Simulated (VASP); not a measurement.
A run of VASP 6.6.1:

The input INCAR:

```
SYSTEM = BiTe2O
PREC = Accurate
ENCUT = 600
EDIFF = 1E-6
ISMEAR = 0
SIGMA = 0.1
LREAL = .FALSE.
LASPH = .TRUE.
NELM = 120
ALGO = Normal
ISIF = 2
LWAVE = .FALSE.
LCHARG = .FALSE.
GGA = PE
NBANDS = 24
GGA_COMPAT = .FALSE.
```

The input KPOINTS:

```
regular mesh
0
G
  6 6 2
  0 0 0
```

POSCAR

```
BiTe2O
1.0
    3.9540674024      0.0000000000      0.0000000000
   -1.9770337012      3.4243228188      0.0000000000
    0.0000000000      0.0000000000      7.9996733489
Bi Te O
1 2 1
Direct
    0.6666666667      0.3333333333      0.3991052093
    0.6666666667      0.3333333333      0.9996265253
    0.0000000000      0.0000000000      0.7361775659
    0.0000000000      0.0000000000      0.3601848696
```

Potentials or basis: VASP PAW PBE potentials, release 64 (Bi_d, Te, O).

Command:

```console
$ cat potpaw_PBE.64/Bi_d/POTCAR potpaw_PBE.64/Te/POTCAR potpaw_PBE.64/O/POTCAR > POTCAR
$ mpirun -np 1 vasp_std > vasp.out
```

Hardware: 1 thread of Intel Xeon 8481C, on a shared host.

Estimate the wall time of this run.

It took 59 s on 1 thread of Intel Xeon 8481C, with other jobs on the host, peak memory 0.26 GiB. Counts: scf iterations 15, k points 14.
